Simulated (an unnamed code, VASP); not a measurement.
**One calculation of Be, two programs**

Contents of INCAR:

```
SYSTEM = Be
  ALGO = Normal
  DIPOL = 0.5 0.5 0.500
  EDIFF = 1E-6
  ENCUT = 520
  GGA = PE
  IDIPOL = 3
  ISIF = 2
  ISMEAR = -1
  LASPH = .True.
  LCHARG = .False.
  LDIPOL = .True.
  LREAL = .False.
  LWAVE = .False.
  NBANDS = 13
  NELM = 100
  PREC = Accurate
  SIGMA = 0.05
```

KPOINTS

```
k-points
0
Gamma
  21 21 1
  0 0 0
```

File POSCAR:

```
Be
1.0
    2.2613065234      0.0000000000      0.0000000000
   -1.1306532617      1.9583488950      0.0000000000
    0.0000000000      0.0000000000     23.1380000000
Be
5
Direct
    0.0000000000      0.0000000000      0.3457505600
    0.3333333340      0.6666666660      0.4228752801
    0.0000000000      0.0000000000      0.4999999998
    0.3333333340      0.6666666660      0.5771247199
    0.0000000000      0.0000000000      0.6542494400
```

Input for the unnamed code:

```yaml
crystal:
  lattice:
    - [2.2613065234, 0.0, 0.0]
    - [-1.1306532617, 1.958348895, 0.0]
    - [0.0, 0.0, 23.138]
  atoms:
    - { symbol: Be, position: [0.0, 0.0, 0.34575056] }
    - { symbol: Be, position: [0.333333334, 0.666666666, 0.4228752801] }
    - { symbol: Be, position: [0.0, 0.0, 0.4999999998] }
    - { symbol: Be, position: [0.333333334, 0.666666666, 0.5771247199] }
    - { symbol: Be, position: [0.0, 0.0, 0.65424944] }
kpoints:
  mp_grid: { grid: [21, 21, 1] }
scf:
  occupations: { method: fermi_dirac, width: 0.05 }
hamiltonian:
  xc: pbe
  pseudopotentials: { kind: paw }
output:
  forces: true
  stress: true
  eigenvalues: true
  populations: true
efield:
  axis: 3
  amplitude: 0
  dipole_correction: true
```

Alike in both runs: task single point; functional PBE; k mesh 21 × 21 × 1; occupations fermi-dirac, width 0.05 eV; no spin polarisation.

|  | VASP | unnamed code |
| --- | --- | --- |
| version | VASP 6.6.1 | unnamed code |
| potentials or method | VASP PAW PBE potentials, release 64 (Be) | PAW with the unnamed code's default frozen-core files, scalar-relativistic |
| plane-wave cutoff (eV) | 520 | 420 |
| valence electrons in the cell | 10 | 10 |

|  | VASP | unnamed code | unnamed code less VASP |
| --- | --- | --- | --- |
| rms of the force components (eV/Å) | 0.076 | 0.073 | -0.0026 |

Atom by atom the forces differ by 0.003 eV/Å (rms over components). The functional is the same, so the differences come from potentials, cutoffs and numerics.

Time and hardware:

- unnamed code: 4.3 s of wall time on 2 threads of an AMD EPYC 7R43 (Zen 3), started by `dft run input.yaml --threads 2 --pin off --max-ram 5120MiB --backend cpu --events-out ev --progress --plain --runs-dir out`.

Each time is that of a single run on a shared host, so it is rough. A time includes anything else that the run computed. The unnamed code was a development build.
